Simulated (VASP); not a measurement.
A run of VASP 6.6.1:

POSCAR

```
KBr
1.0
    0.0000000000      3.2492694200      3.2492694200
    3.2492694200      0.0000000000      3.2492694200
    3.2492694200      3.2492694200      0.0000000000
K Br
1 1
Direct
    0.0000000000      0.0000000000      0.0000000000
    0.5000000000      0.5000000000      0.5000000000
```

Contents of INCAR.step1:

```
  ALGO = Normal
  EDIFF = 1E-4
  ENCUT = 520
  GGA = PE
  ISMEAR = 0
  LASPH = T
  LCHARG = F
  LREAL = F
  LWAVE = T
  NBANDS = 15
  NELM = 100
  PREC = Accurate
  SIGMA = 0.01
```

The input INCAR.step2:

```
  ALGO = Normal
  EDIFF = 1E-6
  ENCUT = 520
  ISIF = 2
  ISMEAR = 0
  ISTART = 1
  LASPH = T
  LCHARG = F
  LMIXTAU = T
  LREAL = F
  LWAVE = F
  METAGGA = R2SCAN
  NBANDS = 15
  NELM = 100
  PREC = Accurate
  SIGMA = 0.01
```

The input KPOINTS:

```
k-points
0
Gamma
  6 6 6
```

Potentials or basis: VASP PAW PBE potentials, release 64 (K_sv, Br).

Command:

```console
$ cat potpaw_PBE.64/K_sv/POTCAR potpaw_PBE.64/Br/POTCAR > POTCAR
$ cp INCAR.step1 INCAR
$ mpirun -np 1 vasp_std > vasp.out
$ cp INCAR.step2 INCAR
$ mpirun -np 1 vasp_std > vasp.out
```

Hardware: 1 thread of AMD EPYC 7R43 64-Core Processor (Zen 3) (shared host).

Q: Estimate the wall time of this run.

A: It took 110 s on 1 thread of AMD EPYC 7R43 64-Core Processor (Zen 3) (shared host), peak memory 0.17 GiB. Counts: k points 16.
